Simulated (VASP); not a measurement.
# Ti2B3 (Pm-3m) in VASP: further runs

Ti2B3 is run at these levels: PBE; tasks: relaxation of cell and atoms, single point.

Everything below comes from runs of VASP 6.6.1. Logs are shortened: lines on timing, memory, paths and dates and some standing lists are left out, and cuts for length are marked.

## (1) The cell of the first run

Symmetry: Pm-3m, No. 221, cubic system. The conventional cell has a = 3.781 Å, b = 3.781 Å, c = 3.781 Å, α = 90.00°, β = 90.00°, γ = 90.00°. Ti (site symmetry m-3m) has 6 B at 1.89 Å within 2.5 Å. Within 3.5 Å of Ti (site symmetry m-3m) lie 12 B at 2.67 Å and 8 Ti at 3.27 Å. Within 2.5 Å of B (site symmetry 4/mmm) lie 2 Ti at 1.89 Å.

The cell was generated, and may not be a known phase.

## (2) Relaxation of cell and atoms, PBE

File INCAR:

```
ALGO     = Normal         # electronic algorithm
EDIFF    = 1E-7           # SCF threshold, eV
EDIFFG   = -0.04          # ionic threshold
ENCUT    = 500            # plane-wave cutoff, eV
GGA      = PE             # functional
GGA_COMPAT= F            
IBRION   = 2              # ionic algorithm
ISIF     = 3              # what is computed and relaxed
ISMEAR   = 0              # smearing method
LASPH    = T              # aspherical terms in the spheres
LCHARG   = F              # write CHGCAR
LREAL    = F              # projectors in reciprocal space
LWAVE    = F              # write WAVECAR
NELM     = 120            # most SCF steps
NELMIN   = 4            
NSW      = 90             # ionic steps
PREC     = Accurate       # precision mode
SIGMA    = 0.1            # smearing width, eV
```

File KPOINTS:

```
k-points
0
Gamma
  4 4 4
```

File POSCAR:

```
Ti2B3
1.0
    3.7808657900      0.0000000000      0.0000000000
    0.0000000000      3.7808657900      0.0000000000
    0.0000000000      0.0000000000      3.7808657900
Ti B
2 3
Direct
    0.5000000000      0.5000000000      0.5000000000
    0.0000000000      0.0000000000      0.0000000000
    0.0000000000      0.5000000000      0.5000000000
    0.5000000000      0.0000000000      0.5000000000
    0.5000000000      0.5000000000      0.0000000000
```

Potentials or basis: VASP PAW PBE potentials, release 64 (Ti_sv, B).

Launch:

```
> cat potpaw_PBE.64/Ti_sv/POTCAR potpaw_PBE.64/B/POTCAR > POTCAR
> mpirun -np 1 vasp_std > vasp.out
```

OUTCAR:

```text
EDIFF = 1E-7
   EDIFFG = -0.04
   ENCUT = 500
   GGA = PE
   IBRION = 2
   ISIF = 3
   ISMEAR = 0
   LASPH = T
   LREAL = F
   NELM = 120
   NELMIN = 4
   NSW = 90
   PREC = Accurate

 ion  position               nearest neighbor table
   1  0.500  0.500  0.500-   3 1.89   4 1.89   5 1.89   5 1.89   4 1.89   3 1.89
   2  0.000  0.000  0.000-
   3  0.000  0.500  0.500-   1 1.89   1 1.89
   4  0.500  0.000  0.500-   1 1.89   1 1.89
   5  0.500  0.500  0.000-   1 1.89   1 1.89

  LATTYP: Found a simple cubic cell.
 ALAT       =     3.7808657900

  Lattice vectors:

 A1 = (   3.7808657900,   0.0000000000,   0.0000000000)
 A2 = (   0.0000000000,   3.7808657900,   0.0000000000)
 A3 = (   0.0000000000,   0.0000000000,   3.7808657900)

Analysis of symmetry for initial positions (statically):
=====================================================================
 Subroutine PRICEL returns:
 Original cell was already a primitive cell.

 Routine SETGRP: Setting up the symmetry group for a
 simple cubic supercell.

 Subroutine GETGRP returns: Found 48 space group operations
 (whereof 48 operations were pure point group operations)
 out of a pool of 48 trial point group operations.

The static configuration has the point symmetry O_h .

Analysis of symmetry for dynamics (positions and initial velocities):
=====================================================================
 Subroutine PRICEL returns:
 Original cell was already a primitive cell.

 Routine SETGRP: Setting up the symmetry group for a
 simple cubic supercell.

 Subroutine GETGRP returns: Found 48 space group operations
 (whereof 48 operations were pure point group operations)
 out of a pool of 48 trial point group operations.

The dynamic configuration has the point symmetry O_h .

 Subroutine INISYM returns: Found 48 space group operations
 (whereof 48 operations are pure point group operations),
 and found     1 'primitive' translations

----------------------------------------------------------------------------------------

                                     Primitive cell

  volume of cell :      54.0473

  direct lattice vectors                    reciprocal lattice vectors
     3.780865790  0.000000000  0.000000000     0.264489685  0.000000000  0.000000000
     0.000000000  3.780865790  0.000000000     0.000000000  0.264489685  0.000000000
     0.000000000  0.000000000  3.780865790     0.000000000  0.000000000  0.264489685

  length of vectors
     3.780865790  3.780865790  3.780865790     0.264489685  0.264489685  0.264489685

  position of ions in fractional coordinates (direct lattice)
     0.500000000  0.500000000  0.500000000
     0.000000000  0.000000000  0.000000000
     0.000000000  0.500000000  0.500000000
     0.500000000  0.000000000  0.500000000
     0.500000000  0.500000000  0.000000000

  ion indices of the primitive-cell ions
   primitive index   ion index
                 1           1
                 2           2
                 3           3
                 4           4
                 5           5

----------------------------------------------------------------------------------------

 KPOINTS: k-points

Automatic generation of k-mesh.
 Grid dimensions read from file:
 generate k-points for:    4    4    4

 Generating k-lattice:

  Cartesian coordinates                     Fractional coordinates (reciprocal lattice)
     0.066122421  0.000000000  0.000000000     0.250000000  0.000000000  0.000000000
     0.000000000  0.066122421  0.000000000     0.000000000  0.250000000  0.000000000
     0.000000000  0.000000000  0.066122421     0.000000000  0.000000000  0.250000000

  Length of vectors
     0.066122421  0.066122421  0.066122421

  Shift w.r.t. Gamma in fractional coordinates (k-lattice)
     0.000000000  0.000000000  0.000000000

 Subroutine IBZKPT returns following result:
 ===========================================

 Found     10 irreducible k-points:

 Following reciprocal coordinates:
            Coordinates               Weight
  0.000000  0.000000  0.000000      1.000000
  0.250000  0.000000  0.000000      6.000000
  0.500000  0.000000  0.000000      3.000000
  0.250000  0.250000  0.000000     12.000000
  0.500000  0.250000  0.000000     12.000000
  0.500000  0.500000  0.000000      3.000000
  0.250000  0.250000  0.250000      8.000000
  0.500000  0.250000  0.250000     12.000000
  0.500000  0.500000  0.250000      6.000000
  0.500000  0.500000  0.500000      1.000000
   k-points           NKPTS =     10   k-points in BZ     NKDIM =     10   number of bands    NBANDS=     20
   number of dos      NEDOS =    301   number of ions     NIONS =      5
   total plane-waves  NPLWV =  21952
   dimension x,y,z NGX =    28 NGY =   28 NGZ =   28
   dimension x,y,z NGXF=    56 NGYF=   56 NGZF=   56
   ions per type =               2   3
   NGX,Y,Z   is equivalent  to a cutoff of  12.31, 12.31, 12.31 a.u.
   NGXF,Y,Z  is equivalent  to a cutoff of  24.62, 24.62, 24.62 a.u.
 SYSTEM =  unknown system
   PREC   = accura    normal or accurate (medium, high low for compatibility)
   ISTART =      0    job   : 0-new  1-cont  2-samecut
   ICHARG =      2    charge: 1-file 2-atom 10-const
   ISPIN  =      1    spin polarized calculation?
   LNONCOLLINEAR =      F non collinear calculations
   LSORBIT =      F    spin-orbit coupling
   LASPH  =      T    aspherical Exc in radial PAW
   ENCUT  =  500.0 eV  36.75 Ry    6.06 a.u.   6.89  6.89  6.89*2*pi/ulx,y,z
   NELM   =    120;   NELMIN=  4; NELMDL= -5     # of ELM steps
   EDIFF  = 0.1E-06   stopping-criterion for ELM
   LREAL  =      F    real-space projection
   EDIFFG = -.4E-01   stopping-criterion for IOM
   NSW    =     90    number of steps for IOM
   IBRION =      2    ionic relax: 0-MD 1-quasi-New 2-CG
   NFREE  =      1    steps in history (QN), initial steepest desc. (CG)
   ISIF   =      3    stress and relaxation
   ISYM   =      2    0-nonsym 1-usesym 2-fastsym
   POTIM  = 0.5000    time-step for ionic-motion
   TEBEG  =    0.0;   TEEND  =   0.0 temperature during run
   PSTRESS=    0.0 pullay stress
   NELECT =      33.0000    total number of electrons
   NUPDOWN=      -1.0000    fix difference up-down
   EMIN   =  10.00;   EMAX   =-10.00  energy-range for DOS
   EFERMI =   0.00;   METHOD = LEGACY
   ISMEAR =     0;   SIGMA  =   0.10  broadening in eV -4-tet -1-fermi 0-gaus
   EFERMI_NEDOS =   21; number of points for ismear=-14 and -15
   IALGO  =     38    algorithm
   IMIX   =      4    mixing-type and parameters
     AMIX     =   0.40;   BMIX     =  1.00
     AMIX_MAG =   1.60;   BMIX_MAG =  1.00
  volume/ion in A,a.u.               =      10.81        72.95
  Fermi-wavevector in a.u.,A,eV,Ry     =   1.388849  2.624543 26.244281  1.928900
  Thomas-Fermi vector in A             =   2.512935
   LORBIT       =      0    0 simple, 1 ext, 2 COOP (PROOUT), +10 PAW based schemes
   GGA     = PE    functional components
   LHFCALC =     F    Hartree Fock is set to
   AEXX    =    0.0000 exact exchange contribution
   IVDW    =     0    specifies the selected vdW correction
   LEPSILON=     F    determine dielectric tensor
   LRPA    =     F    only Hartree local field effects (RPA)
 conjugate gradient relaxation of ions
 non-spin polarized calculation
 Gauss-broadening in eV      SIGMA  =   0.10
  energy-cutoff  :      500.00
  volume of cell :       54.05
 maximum number of plane-waves:      1406
 NGX is ok and might be reduce to    28

--------------------------------------- Ionic step        1  -------------------------------------------

 number of electron      33.0000003 magnetization

 Free energy of the ion-electron system (eV)
  ---------------------------------------------------
  ext. energy  EPLUGINS =         0.00000000
  ---------------------------------------------------
  free energy    TOTEN  =       -30.70127100 eV

  energy without entropy =      -30.69426639  energy(sigma->0) =      -30.69776870

------------------------ aborting loop because EDIFF is reached ----------------------------------------

  FORCE on cell =-STRESS in cart. coord.  units (eV):
  Direction    XX          YY          ZZ          XY          YZ          ZX
  --------------------------------------------------------------------------------------
  -------------------------------------------------------------------------------------
  Total        5.8591707      5.8591707      5.8591707      0.0000000     -0.0000000      0.0000000
  in kB      173.6892549    173.6892549    173.6892549      0.0000000     -0.0000000      0.0000000
  external PRESSURE =     173.6892549 kB  Pullay stress =       0.0000000 kB

 VOLUME and BASIS-vectors are now :
 -----------------------------------------------------------------------------
  energy-cutoff  :      500.00
  volume of cell :       54.05
      direct lattice vectors                 reciprocal lattice vectors
     3.780865790  0.000000000  0.000000000     0.264489685  0.000000000  0.000000000
     0.000000000  3.780865790  0.000000000     0.000000000  0.264489685  0.000000000
     0.000000000  0.000000000  3.780865790     0.000000000  0.000000000  0.264489685
[... 40 lines left out ...]
 POSITION                                       TOTAL-FORCE (eV/Angst)
 -----------------------------------------------------------------------------------
      1.99730      1.99730      1.99730         0.000000     -0.000000      0.000000
      0.00000      0.00000      0.00000        -0.000000      0.000000      0.000000
      0.00000      1.99730      1.99730        -0.000000      0.000000      0.000000
      1.99730      0.00000      1.99730        -0.000000      0.000000      0.000000
      1.99730      1.99730      0.00000        -0.000000      0.000000      0.000000
 -----------------------------------------------------------------------------------
    total drift:                                0.000000      0.000000      0.000000

  FREE ENERGIE OF THE ION-ELECTRON SYSTEM (eV)
  ---------------------------------------------------
  free  energy   TOTEN  =       -31.0319885919 eV

  energy  without entropy=      -31.0188882266  energy(sigma->0) =      -31.02543841

--------------------------------------- Ionic step        3  -------------------------------------------

 number of electron      32.9999968 magnetization

 Free energy of the ion-electron system (eV)
  ---------------------------------------------------
  ext. energy  EPLUGINS =         0.00000000
  ---------------------------------------------------
  free energy    TOTEN  =       -31.06200295 eV

  energy without entropy =      -31.04953820  energy(sigma->0) =      -31.05577058

 E-fermi :   6.5609     XC(G=0): -11.2445

 val. band max:        6.5212145528   @ k =   0.0000   0.0000   0.0000
 cond. band min:       6.5965921950   @ k =   0.5000   0.2500   0.2500
 fundamental gap:      0.0753776422
 Fermi energy:         6.5609369667

 k-point     1 :       0.0000    0.0000    0.0000
  band No.  band energies     occupation
      1     -51.6110      2.00000
      2     -48.4086      2.00000
      3     -27.7931      2.00000
      4     -27.7931      2.00000
      5     -27.7931      2.00000
      6     -24.9322      2.00000
[... 12 lines left out ...]
     19       6.9325      0.00000
     20       8.9256      0.00000
[... 227 lines left out ...]
 POSITION                                       TOTAL-FORCE (eV/Angst)
 -----------------------------------------------------------------------------------
      1.97169      1.97169      1.97169         0.000000     -0.000000      0.000000
      0.00000      0.00000      0.00000        -0.000000      0.000000      0.000000
      0.00000      1.97169      1.97169        -0.000000      0.000000      0.000000
      1.97169      0.00000      1.97169        -0.000000      0.000000      0.000000
      1.97169      1.97169      0.00000        -0.000000      0.000000      0.000000
 -----------------------------------------------------------------------------------
    total drift:                                0.000000      0.000000      0.000000

  FREE ENERGIE OF THE ION-ELECTRON SYSTEM (eV)
  ---------------------------------------------------
  free  energy   TOTEN  =       -31.0620029517 eV

  energy  without entropy=      -31.0495382011  energy(sigma->0) =      -31.05577058

 reached required accuracy - stopping structural energy minimisation
```

Wall time 91 s (1 thread of Intel Xeon (Emerald Rapids), shared host); peak memory 0.16 GiB.

Results:

```yaml
Free_energy: -31.0620 eV
Relaxed_volume: 12.26 Å³/atom
Relaxed_cell: a = 3.943 Å, b = 3.943 Å, c = 3.943 Å, α = 90.00°, β = 90.00°, γ = 90.00°
Space_group_after_relaxing_to_0.1_Å: Pm-3m (No. 221)
Energy_gained_by_relaxing: 72.1 meV/atom
Ionic_steps: 3
Pressure_after_relaxing: 0.1 GPa
Band_gap_on_the_k_mesh: zero (an odd number of electrons rules out a gap without spin polarisation)
```

Step by step:
| step | energy change (eV) | largest force (eV/Å) | pressure (GPa) | volume (Å³) |
| --- | --- | --- | --- | --- |
| 1 | 0.0000 | 0.0000 | 17.37 | 54.05 |
| 2 | -0.3307 | 0.0000 | -3.92 | 63.74 |
| 3 | -0.3607 | 0.0000 | 0.08 | 61.32 |

Final structure:
```
Ti B
1.0
     3.94337    0.00000    0.00000
     0.00000    3.94337    0.00000
     0.00000    0.00000    3.94337
Ti B
2 3
Direct
  0.50000 0.50000 0.50000
  0.00000 0.00000 0.00000
  0.00000 0.50000 0.50000
  0.50000 0.00000 0.50000
  0.50000 0.50000 0.00000
```

Caveat: the k points lie up to 0.40 Å⁻¹ apart in the final cell, too coarse for converged energies and pressures of a metal; an odd number of electrons without spin polarisation forces a metal; a magnetic or distorted state may lie lower.

## (3) Relaxation of cell and atoms, PBE

This run uses another cell than the first one, of 12.28 Å³/atom.

File INCAR:

```
  PREC = Accurate
  ENCUT = 500
  EDIFF = 1E-7
  ISMEAR = 0
  SIGMA = 0.1
  LREAL = False
  LASPH = True
  NELM = 120
  ALGO = Normal
  ISIF = 3
  LWAVE = False
  LCHARG = False
  GGA = PE
  IBRION = 2
  NSW = 100
  EDIFFG = -0.01
  GGA_COMPAT = False
  NELMIN = 4
```

File KPOINTS:

```
Automatic mesh
0
Gamma
  10 10 10
```

Changes to POSCAR since step 2:

```diff
@@ -2,5 +2,5 @@
 1.0
-    3.7808657900      0.0000000000      0.0000000000
-    0.0000000000      3.7808657900      0.0000000000
-    0.0000000000      0.0000000000      3.7808657900
+    3.9451582108      0.0000000000      0.0000000000
+    0.0000000000      3.9451582108      0.0000000000
+    0.0000000000      0.0000000000      3.9451582108
 Ti B
```

Potentials or basis: VASP PAW PBE potentials, release 64 (Ti_sv, B).

Launch:

```
> cat potpaw_PBE.64/Ti_sv/POTCAR potpaw_PBE.64/B/POTCAR > POTCAR
> mpirun -np 1 vasp_std > vasp.out
```

It took 90 s on 1 thread of Intel Xeon (Emerald Rapids), shared host; peak memory 0.2 GiB.

Results (log left out):

```yaml
Free_energy: -31.1072 eV
Pressure_after_relaxing: 0.0 GPa
Band_gap_on_the_k_mesh: zero (an odd number of electrons rules out a gap without spin polarisation)
```

Final structure:
```yaml
crystal:
  lattice:
    - [3.94516, 0.00000, 0.00000]
    - [0.00000, 3.94516, 0.00000]
    - [0.00000, 0.00000, 3.94516]
  atoms:
    - { symbol: Ti, position: [0.50000, 0.50000, 0.50000] }
    - { symbol: Ti, position: [0.00000, 0.00000, 0.00000] }
    - { symbol: B, position: [0.00000, 0.50000, 0.50000] }
    - { symbol: B, position: [0.50000, 0.00000, 0.50000] }
    - { symbol: B, position: [0.50000, 0.50000, 0.00000] }
```

Levels at points of the mesh, in eV from the Fermi level:
```csv
k point,band 14,band 15,band 16,band 17,band 18,band 19,band 20
"(0.00, 0.00, 0.00)",-1.79,-0.10,-0.10,-0.10,0.31,0.31,2.30
"(0.50, 0.00, 0.00)",-1.99,-1.84,-1.51,-1.51,0.29,0.36,2.13
"(0.50, 0.50, 0.00)",-2.39,-2.24,-1.77,0.57,0.63,1.59,1.59
"(0.50, 0.50, 0.50)",-4.35,-3.16,-1.72,-1.72,0.76,0.76,1.62
```

Caveat: the relaxation stopped at its first step, so nothing moved; an odd number of electrons without spin polarisation forces a metal; a magnetic or distorted state may lie lower.

## (4) Single point, PBE

This run uses another cell than the first one, of 12.31 Å³/atom.

File INCAR:

```
SYSTEM = Ti2B3
PREC     = Accurate       ! precision mode
ENCUT    = 500            ! plane-wave cutoff, eV
EDIFF    = 1E-6           ! SCF threshold, eV
ISMEAR   = 0              ! smearing method
SIGMA    = 0.1            ! smearing width, eV
LREAL    = .False.        ! projectors in reciprocal space
LASPH    = .True.         ! aspherical terms in the spheres
NELM     = 120            ! most SCF steps
ALGO     = Normal         ! electronic algorithm
ISIF     = 2              ! what is computed and relaxed
LWAVE    = .False.        ! write WAVECAR
LCHARG   = .False.        ! write CHGCAR
GGA      = PE             ! functional
NBANDS   = 24             ! bands
GGA_COMPAT= .False.
```

File KPOINTS:

```
Automatic mesh
0
Gamma
  10 10 10
  0 0 0
```

Changes to POSCAR since step 3:

```diff
@@ -2,5 +2,5 @@
 1.0
-    3.9451582108      0.0000000000      0.0000000000
-    0.0000000000      3.9451582108      0.0000000000
-    0.0000000000      0.0000000000      3.9451582108
+    3.9482711390      0.0000000000      0.0000000000
+    0.0000000000      3.9482711390      0.0000000000
+    0.0000000000      0.0000000000      3.9482711390
 Ti B
```

Launch:

```
> cat potpaw_PBE.64/Ti_sv/POTCAR potpaw_PBE.64/B/POTCAR > POTCAR
> mpirun -np 1 vasp_std > vasp.out
```

Wall time 69 s (1 thread of Intel Xeon 8481C, shared host); peak memory 0.21 GiB.

Results (log left out):

* Free energy: -31.1072 eV
* Pressure: -0.2 GPa
* Band gap on the k mesh: zero (an odd number of electrons rules out a gap without spin polarisation)

Levels at points of the mesh, in eV from the Fermi level:
| k point | band 13 | band 14 | band 15 | band 16 | band 17 | band 18 | band 19 | band 20 | band 21 | band 22 |
| --- | --- | --- | --- | --- | --- | --- | --- | --- | --- | --- |
| (0.00, 0.00, 0.00) | -1.78 | -1.78 | -0.10 | -0.10 | -0.10 | 0.31 | 0.31 | 2.30 | 2.30 | 2.30 |
| (0.50, 0.00, 0.00) | -1.98 | -1.98 | -1.84 | -1.50 | -1.50 | 0.29 | 0.36 | 1.82 | 2.12 | 2.41 |
| (0.50, 0.50, 0.00) | -2.38 | -2.38 | -2.23 | -1.76 | 0.57 | 0.63 | 1.30 | 1.58 | 1.58 | 1.85 |
| (0.50, 0.50, 0.50) | -4.34 | -4.34 | -3.16 | -1.72 | -1.72 | 0.76 | 0.76 | 1.61 | 1.61 | 1.61 |

Caveat: an odd number of electrons without spin polarisation forces a metal; a magnetic or distorted state may lie lower.

## (5) Summary

| task | cell | k mesh | gap on the mesh (eV) | pressure (GPa) |
| --- | --- | --- | --- | --- |
| relaxation of cell and atoms | relaxed from a = 3.781 Å, 5 atoms | 4 × 4 × 4 | none | 0.1 |
| relaxation of cell and atoms | relaxed from a = 3.945 Å, 5 atoms | 10 × 10 × 10 | none | 0.0 |
| single point | a = 3.948 Å, 5 atoms | 10 × 10 × 10 | none | -0.2 |

Alike in all rows: level PBE; potentials or basis VASP PAW PBE potentials, release 64 (Ti_sv, B); no spin polarisation; cutoff (eV) 500; smearing gaussian 0.1 eV.

Caveats: some runs use coarse meshes; an odd number of electrons without spin polarisation forces a metal; a magnetic or distorted state may lie lower; the relaxation stopped at its first step, so nothing moved (at least some runs).

Total energies depend on the potentials used, so only differences within one code and one set of settings carry meaning.

The gap in the log of VASP goes by the Fermi energy; the results here count the filled bands.